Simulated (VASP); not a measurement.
Runs of VASP 6.6.1 on InAs. The structure is that of space group F-43m (No. 216), or close to it. The cells are those of the table. 

| level | cell | cutoff (eV) | gap on the mesh (eV) | pressure (GPa) |
| --- | --- | --- | --- | --- |
| PBE | a = 4.218, b = 4.218, c = 4.113 Å, angles 60.8, 60.8, 58.4°, 2 atoms | 500 | (b) | 9.1 |
| r2SCAN | a = 4.541 Å, angles 60.0°, 2 atoms | 550 | none | -6.0 |
| PBE | a = 4.320, b = 4.320, c = 4.330 Å, angles 59.9, 59.9, 59.8°, 2 atoms | 500 | - | (a) |
| PBE | a = 4.541 Å, angles 60.0°, 2 atoms | 500 | none | -4.1 |
| r2SCAN | a = 4.218, b = 4.218, c = 4.113 Å, angles 60.8, 60.8, 58.4°, 2 atoms | 550 | 0.52 | 7.0 |

Alike in all rows: task single point; potentials or basis VASP PAW PBE potentials, release 64 (In_d, As); no spin polarisation; k mesh 8 × 8 × 8; smearing fermi-dirac 0.02 eV.

Question: Fill in the values left out.

Answer: (a) 2.1; (b) 0.05.

Caveats: spin-orbit coupling is left out, which moves the levels of the heavy elements; the PAW data sets were made with another functional, which shifts forces and pressure a little (some runs).

A k mesh can miss the band edges, and the runs leave out spin-orbit coupling on As, In.

A gap of «none» marks levels without a gap at the run's occupations.

Wall times with 2 atoms in the input: PBE single point (3 runs), 13 to 23 s each; r2SCAN single point (2 runs), 64 s each. They ran on one MPI rank of Intel Xeon 6975P-C (Granite Rapids). Launch command: `mpirun -np 1 vasp_std > vasp.out`. This isn't a like-for-like benchmark. The hosts were shared with other jobs.
